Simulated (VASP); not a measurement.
**BaTiO3: single point with PBE**

BaTiO3:

```
Ba Ti O
1.0
     4.01925    0.00000    0.00000
     0.00000    4.01925    0.00000
     0.00000    0.00000    4.01925
Ba Ti O
1 1 3
Direct
  0.50880 0.49120 0.50000
  0.00000 0.00000 0.00000
  0.50000 0.00000 0.00000
  0.00000 0.50000 0.00000
  0.00000 0.00000 0.50000
```

This cell differs from its parent crystal: all Ba atoms moved +0.050 Å, as atom 1 along Cartesian [1 -1 0].

| Property | Result |
| --- | --- |
| Program | VASP 6.6.1 |
| Task | single point |
| Functional | PBE |
| Potentials or basis | VASP PAW PBE potentials, release 64 (Ba_sv, Ti_sv, O) |
| Cutoff | 520 eV |
| k mesh | 8 × 8 × 8 |
| Occupations | gaussian, width 0.05 eV |
| Spin | no spin polarisation |

The pressure is 1.8 GPa and the largest force is 0.315 eV/Å. The band gap on the k mesh is 1.72 eV (least direct gap 1.88 eV).

Forces in eV/Å, atoms in the order of the input:
```
Ba  -0.223  0.223  0.000
Ti   0.118 -0.118  0.000
O    0.043 -0.031  0.000
O    0.031 -0.043  0.000
O    0.031 -0.031  0.000
```

Stress tensor (GPa, compression positive):
```
 1.77 -0.07  0.00
-0.07  1.77  0.00
 0.00  0.00  1.78
```

Levels at points of the mesh, in eV from the valence-band top:
| k point | band 18 | band 19 | band 20 | band 21 | band 22 | band 23 |
| --- | --- | --- | --- | --- | --- | --- |
| (0.00, 0.00, 0.00) | -0.16 | -0.16 | -0.16 | 1.72 | 1.72 | 1.72 |
| (0.50, 0.00, 0.00) | -1.78 | -0.71 | -0.71 | 1.87 | 3.42 | 3.42 |
| (0.00, 0.00, 0.50) | -1.76 | -0.71 | -0.71 | 1.87 | 3.42 | 3.42 |
| (0.50, 0.50, 0.00) | -0.88 | -0.88 | -0.09 | 3.43 | 3.43 | 3.84 |
| (0.00, 0.50, 0.50) | -0.88 | -0.88 | -0.09 | 3.43 | 3.43 | 3.84 |
| (0.50, 0.50, 0.50) | 0.00 | 0.00 | 0.00 | 4.08 | 4.08 | 4.08 |

Wall time 84 s on 1 thread of Intel(R) Xeon(R) 6975P-C (Granite Rapids) (shared host), peak memory 0.3 GiB.

Caveat: the cell differs from its parent crystal (all Ba atoms moved +0.050 Å, as atom 1 along Cartesian [1 -1 0]); spin-orbit coupling is left out, which moves the levels of the heavy elements. A k mesh can miss the band edges.
